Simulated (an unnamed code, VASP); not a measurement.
**AlP: VASP beside the unnamed code**

```xyz
2
Lattice="0.0000 2.7350 2.7350 2.7350 0.0000 2.7350 2.7350 2.7350 0.0000" Properties=species:S:1:pos:R:3 pbc="T T T"
Al    0.0000    0.0000    0.0000
P     1.3675    1.3675    1.3675
```

Alike in both runs: task relaxation of cell and atoms; functional LDA; k mesh 8 × 8 × 8; occupations gaussian, width 0.02 eV; no spin polarisation.

```csv
,VASP,unnamed code
version,VASP 6.6.1,unnamed code
potentials or method,"VASP PAW LDA potentials, release 64 (Al, P), cutoff 500 eV","scalar-relativistic, plane waves, PAW"
valence electrons in the cell,8,8
```

```tsv
	VASP	unnamed code	unnamed code less VASP
gap on the k mesh at the Fermi level, each at its own relaxed structure (eV)	1.42	1.42	+0.003
relaxed volume (Å³/atom)	20.07	20.05	-0.014
relaxed cell length with the largest relative difference (Å)	3.843	3.842	-0.0009
```

LDA's correlation is that of Perdew and Zunger in VASP and of Perdew and Wang (1992) in the unnamed code.

Run times:

|  | VASP | unnamed code |
| --- | --- | --- |
| wall time | not given | 1.2 s |
| run on | 1 core | 4 threads |
| processor | Intel Xeon 8259CL | Intel Xeon 6975P-C (Granite Rapids) |
| launch command | `mpirun -np 1 vasp_std > vasp.out` | `dft run input.yaml --threads 4 --pin off --max-ram 10240MiB --backend cpu --events-out ev --progress --plain --runs-dir out` |

Each time is that of a single run on a shared host, so it is rough. The unnamed code's time covers its whole relaxation, of 4 steps. The unnamed code was a development build. These times show the scale of the cost.
